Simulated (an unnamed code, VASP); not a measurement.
# One calculation of Al, two programs

```
CELL_PARAMETERS angstrom
0.00000 0.00000 2.80407
2.78199 -4.81326 0.00000
2.78199 4.81326 0.00000
ATOMIC_POSITIONS crystal
Al 0.50000 0.00000 0.00000
Al 0.50000 0.00000 0.50000
Al 0.50000 0.50000 0.00000
Al 0.50000 0.50000 0.50000
```

Alike in both runs: task single point; functional PBE; k mesh 8 × 4 × 4; occupations gaussian, width 0.2 eV; no spin polarisation.

|  | VASP | unnamed code |
| --- | --- | --- |
| version | VASP 6.6.1 | unnamed code |
| potentials or method | VASP PAW PBE potentials, release 64 (Al) | scalar-relativistic, plane waves, PAW |
| plane-wave cutoff (eV) | 520 | 420 |
| valence electrons in the cell | 12 | 12 |

```csv
,VASP,unnamed code,unnamed code less VASP
gap on the k mesh at the Fermi level (eV),none,none,-
pressure (GPa),-0.1,-0.1,+0.02
"traceless stress, the component that is largest in VASP (GPa)",0.20,0.20,0.000
```

A gap of «none» marks a metal or a gap that the smearing closes.

Cost of the runs:

- unnamed code: 1.8 s of wall time on 1 thread of an Arm Neoverse V1, started by `dft run input.yaml --threads 1 --pin off --max-ram 2560MiB --backend cpu --events-out ev --progress --plain --runs-dir out`.

Each time is that of a single run on a shared host, so it is rough. A time includes anything else that the run computed. The unnamed code was a development build. These times show the scale of the cost.
